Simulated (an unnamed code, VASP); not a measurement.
Al2Ru in VASP and in the unnamed code

```
Al Ru
1.0
     0.00000    3.94381    4.33573
     2.25465    0.00000    4.33573
     2.25465    3.94381    0.00000
Al Ru
4 2
Direct
  0.07890 0.42110 0.07890
  0.42110 0.07890 0.42110
  0.17110 0.82890 0.17110
  0.82890 0.17110 0.82890
  0.75000 0.75000 0.75000
  0.50000 0.50000 0.50000
```

Change from the starting cell: volume 12.851 Å^3 an atom, stretch along a over the lengths across it, relative to the relaxed cell 0.9703.

Alike in both runs: task single point; functional LDA; k mesh 10 × 10 × 10; occupations gaussian, width 0.03 eV; no spin polarisation.

|  | VASP | unnamed code |
| --- | --- | --- |
| version | VASP 6.6.1 | unnamed code |
| potentials or method | VASP PAW LDA potentials, release 64 (Al, Ru_pv) | scalar-relativistic, plane waves, PAW |
| plane-wave cutoff (eV) | 520 | 420 |
| valence electrons in the cell | 40 | 44 |

```csv
,VASP,unnamed code,unnamed code less VASP
gap on the k mesh at the Fermi level (eV),none,none,-
pressure (GPa),9.4,8.8,-0.58
"traceless stress, the component that is largest in VASP (GPa)",6.76,6.72,-0.039
rms of the force components (eV/Å),0.088,0.086,-0.0026
```

The unnamed code warns that its potentials were made for another functional, while VASP's fit it. LDA's correlation is that of Perdew and Zunger in VASP and of Perdew and Wang (1992) in the unnamed code. Atom by atom the forces differ by 0.003 eV/Å (rms over components). A gap of «none» marks a metal or a gap that the smearing closes. VASP's potentials hold 40 valence electrons a cell and the unnamed code's 44, so a difference there can come from the potentials and not from the codes.

How long it took:

- unnamed code: 10 s of wall time on 4 threads of an Arm Neoverse N1, started by `dft run input.yaml --threads 4 --pin off --max-ram 8192MiB --backend cpu --events-out ev --progress --plain --runs-dir out`.

Each run was timed once on a host shared with other jobs, which can slow it. A time includes anything else that the run computed. The unnamed code was a development build. These times show the scale of the cost.
